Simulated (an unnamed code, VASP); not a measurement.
Two plane-wave programs on Al2O3

```
CELL_PARAMETERS angstrom
-1.39957 1.86831 4.40195
1.39957 -1.86831 4.40195
1.39957 1.86831 -4.40195
ATOMIC_POSITIONS crystal
Al 0.65548 0.65548 0.00000
Al 0.34453 0.34453 0.00000
O 0.50000 0.00000 0.50000
O 0.19638 0.69638 0.50000
O 0.80362 0.30362 0.50000
```

Alike in both runs: functional PBE; k mesh 10 × 10 × 10; occupations gaussian, width 0.02 eV; no spin polarisation.

The unnamed code relaxed the structure, and its values are those at the end. VASP's run is a single point on that final structure, the one shown.

|  | VASP | unnamed code |
| --- | --- | --- |
| version | VASP 6.6.1 | unnamed code |
| potentials or method | VASP PAW PBE potentials, release 64 (Al, O) | scalar-relativistic, plane waves, PAW |
| plane-wave cutoff (eV) | 520 | 420 |
| valence electrons in the cell | 24 | 24 |

The unnamed code gave:

* gap on the k mesh at the Fermi level (eV): 5.20
* least direct gap on the mesh (eV): 5.20
* pressure (GPa): 0.0
* rms of the force components (eV/Å): 0.000

**Question.** Estimate VASP's values.

**Answer.** gap on the k mesh at the Fermi level (eV): 5.19; least direct gap on the mesh (eV): 5.19; pressure (GPa): -0.1; rms of the force components (eV/Å): 0.009.

Time and hardware:

|  | unnamed code | VASP |
| --- | --- | --- |
| wall time | 16 s | not given |
| run on | 1 thread | 1 core |
| processor | Arm Neoverse V2 | Intel Xeon Platinum 8259CL (Skylake/Cascade Lake) |
| launch command | `dft run input.yaml --threads 1 --pin off --max-ram 3072MiB --backend cpu --events-out ev --progress --plain --runs-dir out` | `mpirun -np 1 vasp_std > vasp.out` |

Each run was timed once on a shared host, so it is rough. The unnamed code's time covers its whole relaxation, of 2 steps. The unnamed code was a development build.
